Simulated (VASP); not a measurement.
# Mg2O3 (Cmcm) in VASP: relaxation of cell and atoms with PBE

Aim: the relaxation of cell and atoms of Mg2O3 with PBE.

All numbers are computed with VASP 6.6.1; they aren't measurements. Logs are shortened: lines on timing, memory, paths and dates and some standing lists are left out, and cuts for length are marked.

### Step 1. The cell of the first run

The structure is orthorhombic, space group Cmcm (No. 63). Conventional cell: a = 3.017 Å, b = 10.508 Å, c = 6.417 Å, α = 90.00°, β = 90.00°, γ = 90.00°. Mg (site symmetry m2m) has 8 O at 1.98 to 2.68 Å within 2.7 Å. Mg (site symmetry 2/m) has 6 O at 1.99 to 2.18 Å within 2.6 Å. Within 2.6 Å of O (site symmetry m2m) lie 4 Mg at 1.98 to 1.99 Å. O (site symmetry m) has 1 O at 1.54 Å and 4 Mg at 2.18 to 2.24 Å within 2.3 Å.

The cell was generated, and may not be a known phase.

### Step 2. Relaxation of cell and atoms, PBE

Contents of INCAR:

```
SYSTEM = Mg2O3
PREC = Accurate
ENCUT = 600
EDIFF = 1E-6
ISMEAR = 0
SIGMA = 0.02
LREAL = .FALSE.
LASPH = .TRUE.
NELM = 80
ALGO = Normal
ISIF = 3
LWAVE = .FALSE.
LCHARG = .FALSE.
GGA = PE
IBRION = 2
NSW = 100
EDIFFG = -0.01
```

Contents of KPOINTS:

```
regular mesh
0
G
  8 8 4
  0 0 0
```

Contents of POSCAR:

```
Mg2O3
1.0
    1.5082520965     -5.2542312812      0.0000000000
    1.5082520965      5.2542312812      0.0000000000
    0.0000000000      0.0000000000      6.4171739024
Mg O
4 6
Direct
    0.2330259851      0.7669740149      0.2500000000
    0.7669740149      0.2330259851      0.7500000000
    0.5000000000      0.5000000000      0.5000000000
    0.5000000000      0.5000000000      0.0000000000
    0.6113521419      0.3886478581      0.2500000000
    0.8730129666      0.1269870334      0.3702047761
    0.3886478581      0.6113521419      0.7500000000
    0.1269870334      0.8730129666      0.6297952239
    0.8730129666      0.1269870334      0.1297952239
    0.1269870334      0.8730129666      0.8702047761
```

Potentials or basis: VASP PAW PBE potentials, release 64 (Mg, O).

On the command line:

```sh
$ cat potpaw_PBE.64/Mg/POTCAR potpaw_PBE.64/O/POTCAR > POTCAR
$ mpirun -np 1 vasp_std > vasp.out
```

OUTCAR:

```text
SYSTEM = Mg2O3
   PREC = Accurate
   ENCUT = 600
   EDIFF = 1E-6
   ISMEAR = 0
   LREAL = .FALSE.
   LASPH = .TRUE.
   NELM = 80
   ISIF = 3
   GGA = PE
   IBRION = 2
   NSW = 100
   EDIFFG = -0.01

 ion  position               nearest neighbor table
   1  0.233  0.767  0.250-   5 1.98   5 1.98   6 2.24   6 2.24   9 2.24   9 2.24  10 2.68   8 2.68
                             4 3.23   3 3.23   3 3.29   3 3.29   4 3.29   4 3.29   2 3.56   2 3.56
   2  0.767  0.233  0.750-   7 1.98   7 1.98  10 2.24   8 2.24   8 2.24  10 2.24   9 2.68   6 2.68
                             4 3.23   3 3.23   4 3.29   4 3.29   3 3.29   3 3.29   1 3.56   1 3.56
   3  0.500  0.500  0.500-   5 1.99   7 1.99   8 2.18   6 2.18   8 2.18   6 2.18   4 3.21   4 3.21
                             1 3.23   2 3.23   1 3.29   2 3.29   2 3.29   1 3.29
   4  0.500  0.500  0.000-   5 1.99   7 1.99  10 2.18   9 2.18  10 2.18   9 2.18   3 3.21   3 3.21
                             1 3.23   2 3.23   1 3.29   2 3.29   2 3.29   1 3.29
   5  0.611  0.389  0.250-   1 1.98   1 1.98   4 1.99   3 1.99
   6  0.873  0.127  0.370-   9 1.54   3 2.18   3 2.18   1 2.24   1 2.24   2 2.68
   7  0.389  0.611  0.750-   2 1.98   2 1.98   4 1.99   3 1.99
   8  0.127  0.873  0.630-  10 1.54   3 2.18   3 2.18   2 2.24   2 2.24   1 2.68
   9  0.873  0.127  0.130-   6 1.54   4 2.18   4 2.18   1 2.24   1 2.24   2 2.68
  10  0.127  0.873  0.870-   8 1.54   4 2.18   4 2.18   2 2.24   2 2.24   1 2.68

  LATTYP: Found a base centered orthorhombic cell.
 ALAT       =     3.0165041930
 B/A-ratio  =     3.4836558778
 C/A-ratio  =     2.1273545441

  Lattice vectors:

 A1 = (   1.5082520965,  -5.2542312812,   0.0000000000)
 A2 = (   1.5082520965,   5.2542312812,   0.0000000000)
 A3 = (   0.0000000000,   0.0000000000,   6.4171739024)

Analysis of symmetry for initial positions (statically):
=====================================================================
 Subroutine PRICEL returns:
 Original cell was already a primitive cell.

 Routine SETGRP: Setting up the symmetry group for a
 base centered orthorhombic supercell.

 Subroutine GETGRP returns: Found  8 space group operations
 (whereof  4 operations were pure point group operations)
 out of a pool of  8 trial point group operations.

The static configuration has the point symmetry C_2h.
 The point group associated with its full space group is D_2h.

Analysis of symmetry for dynamics (positions and initial velocities):
=====================================================================
 Subroutine PRICEL returns:
 Original cell was already a primitive cell.

 Routine SETGRP: Setting up the symmetry group for a
 base centered orthorhombic supercell.
[... 134 lines left out ...]
   NUPDOWN=      -1.0000    fix difference up-down
   EMIN   =  10.00;   EMAX   =-10.00  energy-range for DOS
   EFERMI =   0.00;   METHOD = LEGACY
   ISMEAR =     0;   SIGMA  =   0.02  broadening in eV -4-tet -1-fermi 0-gaus
   EFERMI_NEDOS =   21; number of points for ismear=-14 and -15
   IALGO  =     38    algorithm
   IMIX   =      4    mixing-type and parameters
     AMIX     =   0.40;   BMIX     =  1.00
     AMIX_MAG =   1.60;   BMIX_MAG =  1.00
  volume/ion in A,a.u.               =      10.17        68.64
  Fermi-wavevector in a.u.,A,eV,Ry     =   1.238150  2.339765 20.857956  1.533016
  Thomas-Fermi vector in A             =   2.372688
   LORBIT       =      0    0 simple, 1 ext, 2 COOP (PROOUT), +10 PAW based schemes
   GGA     = PE    functional components
   LHFCALC =     F    Hartree Fock is set to
   AEXX    =    0.0000 exact exchange contribution
   IVDW    =     0    specifies the selected vdW correction
   LEPSILON=     F    determine dielectric tensor
   LRPA    =     F    only Hartree local field effects (RPA)
 conjugate gradient relaxation of ions
 non-spin polarized calculation
 Gauss-broadening in eV      SIGMA  =   0.02
  energy-cutoff  :      600.00
  volume of cell :      101.71
 maximum number of plane-waves:      3422
 NGX is ok and might be reduce to    48
   NGX = 21   NGY = 21   NGZ = 25

--------------------------------------- Ionic step        1  -------------------------------------------

 number of electron      43.9999999 magnetization

 Free energy of the ion-electron system (eV)
  ---------------------------------------------------
  ext. energy  EPLUGINS =         0.00000000
  ---------------------------------------------------
  free energy    TOTEN  =       -55.40093060 eV

  energy without entropy =      -55.40093060  energy(sigma->0) =      -55.40093060

------------------------ aborting loop because EDIFF is reached ----------------------------------------

  FORCE on cell =-STRESS in cart. coord.  units (eV):
  Direction    XX          YY          ZZ          XY          YZ          ZX
  --------------------------------------------------------------------------------------
  -------------------------------------------------------------------------------------
  Total       -0.1716114     -0.2330033      0.2393276      0.0000000      0.0000000      0.0000000
  in kB       -2.7033340     -3.6704197      3.7700439      0.0000000      0.0000000      0.0000000
  external PRESSURE =      -0.8679033 kB  Pullay stress =       0.0000000 kB
[... 207 lines left out ...]
--------------------------------------- Ionic step        6  -------------------------------------------

 number of electron      43.9999999 magnetization

 Free energy of the ion-electron system (eV)
  ---------------------------------------------------
  ext. energy  EPLUGINS =         0.00000000
  ---------------------------------------------------
  free energy    TOTEN  =       -55.40239330 eV

  energy without entropy =      -55.40239330  energy(sigma->0) =      -55.40239330

 E-fermi :   2.8259     XC(G=0): -10.4970

 val. band max:        2.6693469228   @ k =   0.5000   0.5000   0.5000
 cond. band min:       5.1605950859   @ k =   0.0000   0.0000   0.5000
 fundamental gap:      2.4912481631
 Fermi energy:         2.8258510349

 k-point     1 :       0.0000    0.0000    0.0000
  band No.  band energies     occupation
      1     -18.0548      2.00000
      2     -17.8610      2.00000
      3     -13.1952      2.00000
      4     -13.1702      2.00000
      5     -12.8472      2.00000
      6     -12.4486      2.00000
[... 733 lines left out ...]
     27      11.9058      0.00000
     28      12.2221      0.00000

 [... further k-points ...]

------------------------ aborting loop because EDIFF is reached ----------------------------------------

  FORCE on cell =-STRESS in cart. coord.  units (eV):
  Direction    XX          YY          ZZ          XY          YZ          ZX
  --------------------------------------------------------------------------------------
  -------------------------------------------------------------------------------------
  Total        0.0006399      0.0353597      0.0125282      0.0000000      0.0000000      0.0000000
  in kB        0.0101062      0.5584060      0.1978471      0.0000000      0.0000000      0.0000000
  external PRESSURE =       0.2554531 kB  Pullay stress =       0.0000000 kB
[... 25 lines left out ...]
  FREE ENERGIE OF THE ION-ELECTRON SYSTEM (eV)
  ---------------------------------------------------
  free  energy   TOTEN  =       -55.4023933040 eV

  energy  without entropy=      -55.4023933040  energy(sigma->0) =      -55.40239330

 reached required accuracy - stopping structural energy minimisation
```

OSZICAR:

```text
N       E                     dE             d eps       ncg     rms          rms(c)
DAV:   1     0.284977605786E+03    0.28498E+03   -0.24648E+04  3528   0.162E+03
DAV:   2    -0.434374617628E+02   -0.32842E+03   -0.32121E+03  4652   0.320E+02
DAV:   3    -0.624436232727E+02   -0.19006E+02   -0.18907E+02  4320   0.857E+01
DAV:   4    -0.626014768514E+02   -0.15785E+00   -0.15769E+00  4284   0.848E+00
[... 42 lines left out ...]
DAV:   1    -0.554024442819E+02   -0.11200E-03   -0.11292E-02  3544   0.760E-01    0.546E-02
DAV:   2    -0.554024084299E+02    0.35852E-04   -0.20097E-04  3984   0.963E-02    0.280E-02
DAV:   3    -0.554023950575E+02    0.13372E-04   -0.25098E-05  4476   0.335E-02    0.971E-03
DAV:   4    -0.554023934343E+02    0.16233E-05   -0.31949E-06  3084   0.144E-02    0.267E-03
DAV:   5    -0.554023933040E+02    0.13029E-06   -0.48014E-07  2000   0.524E-03
   6 F= -.55402393E+02 E0= -.55402393E+02  d E =-.615378E-04
```

CONTCAR:

```text
Mg2O3
   1.00000000000000
     1.5073078922444956   -5.2489101595788581    0.0000000000000000
     1.5073078922444956    5.2489101595788581   -0.0000000000000000
     0.0000000000000000    0.0000000000000000    6.4116198367419601
  Mg              O
     4     6
Direct
     0.2332988901919791    0.7667011098080210    0.2500000000000000
     0.7667011098080210    0.2332988901919791    0.7500000000000000
     0.5000000000000000    0.5000000000000000    0.5000000000000000
     0.5000000000000000    0.5000000000000000    1.0000000000000000
     0.6115817025604955    0.3884182974395045    0.2500000000000000
     0.8729009157715157    0.1270990842284843    0.3709437078324692
     0.3884182974395045    0.6115817025604955    0.7500000000000000
     0.1270990842284843    0.8729009157715157    0.6290562921675309
     0.8729009157715157    0.1270990842284843    0.1290562921675309
     0.1270990842284843    0.8729009157715157    0.8709437078324691

  0.00000000E+00  0.00000000E+00  0.00000000E+00
  0.00000000E+00  0.00000000E+00  0.00000000E+00
  0.00000000E+00  0.00000000E+00  0.00000000E+00
  0.00000000E+00  0.00000000E+00  0.00000000E+00
  0.00000000E+00  0.00000000E+00  0.00000000E+00
  0.00000000E+00  0.00000000E+00  0.00000000E+00
  0.00000000E+00  0.00000000E+00  0.00000000E+00
  0.00000000E+00  0.00000000E+00  0.00000000E+00
  0.00000000E+00  0.00000000E+00  0.00000000E+00
  0.00000000E+00  0.00000000E+00  0.00000000E+00
```

Run time: 8.7 min. Hardware: 1 thread of AMD EPYC 9R45 (Zen 5), shared host; peak memory 0.44 GiB.

What came out:

- Free energy: -55.4024 eV
- Relaxed volume: 10.15 Å³/atom
- Relaxed cell: a = 5.461 Å, b = 5.461 Å, c = 6.412 Å, α = 90.00°, β = 90.00°, γ = 147.96°
- Space group after relaxing (to 0.1 Å): Cmcm (No. 63)
- Energy gained by relaxing: 0.1 meV/atom
- Ionic steps: 6
- Pressure after relaxing: 0.0 GPa
- Largest force after relaxing: 0.008 eV/Å
- Band gap on the k mesh: 2.49 eV

Forces in eV/Å, atoms in the order of the input:
```
Mg   0.000 -0.003  0.000
Mg   0.000  0.003  0.000
Mg   0.000  0.000  0.000
Mg   0.000  0.000  0.000
O    0.000 -0.008  0.000
O    0.000  0.000  0.002
O    0.000  0.008  0.000
O    0.000  0.000 -0.002
O    0.000  0.000 -0.002
O    0.000  0.000  0.002
```

The path:
| step | energy change (eV) | largest force (eV/Å) | pressure (GPa) | volume (Å³) |
| --- | --- | --- | --- | --- |
| 1 | 0.0000 | 0.1340 | -0.09 | 101.71 |
| 2 | -0.0004 | 0.1040 | -0.25 | 101.63 |
| 3 | -0.0012 | 0.0260 | -0.19 | 101.66 |
| 4 | -0.0014 | 0.0194 | 0.00 | 101.50 |
| 5 | -0.0014 | 0.0168 | 0.08 | 101.43 |
| 6 | -0.0015 | 0.0077 | 0.03 | 101.45 |

Final structure:
```yaml
crystal:
  lattice:
    - [1.50731, -5.24891, 0.00000]
    - [1.50731, 5.24891, 0.00000]
    - [0.00000, 0.00000, 6.41162]
  atoms:
    - { symbol: Mg, position: [0.23330, 0.76670, 0.25000] }
    - { symbol: Mg, position: [0.76670, 0.23330, 0.75000] }
    - { symbol: Mg, position: [0.50000, 0.50000, 0.50000] }
    - { symbol: Mg, position: [0.50000, 0.50000, 0.00000] }
    - { symbol: O, position: [0.61158, 0.38842, 0.25000] }
    - { symbol: O, position: [0.87290, 0.12710, 0.37094] }
    - { symbol: O, position: [0.38842, 0.61158, 0.75000] }
    - { symbol: O, position: [0.12710, 0.87290, 0.62906] }
    - { symbol: O, position: [0.87290, 0.12710, 0.12906] }
    - { symbol: O, position: [0.12710, 0.87290, 0.87094] }
```

Levels at points of the mesh, in eV from the valence-band top:
| k point | band 20 | band 21 | band 22 | band 23 | band 24 | band 25 |
| --- | --- | --- | --- | --- | --- | --- |
| (0.00, 0.00, 0.00) | -0.37 | -0.31 | -0.24 | 3.27 | 3.69 | 4.53 |
| (0.50, 0.00, 0.00) | -0.77 | -0.56 | -0.41 | 2.94 | 3.06 | 8.36 |
| (0.50, 0.50, 0.00) | -0.35 | -0.30 | -0.21 | 3.50 | 3.53 | 6.03 |
| (0.00, 0.00, 0.50) | -0.70 | 0.00 | 0.00 | 2.49 | 2.49 | 5.93 |
| (0.50, 0.00, 0.50) | -1.21 | -0.77 | -0.77 | 3.48 | 3.48 | 8.65 |
| (0.50, 0.50, 0.50) | -0.63 | 0.00 | 0.00 | 2.69 | 2.69 | 6.78 |

A k mesh can miss the band edges.
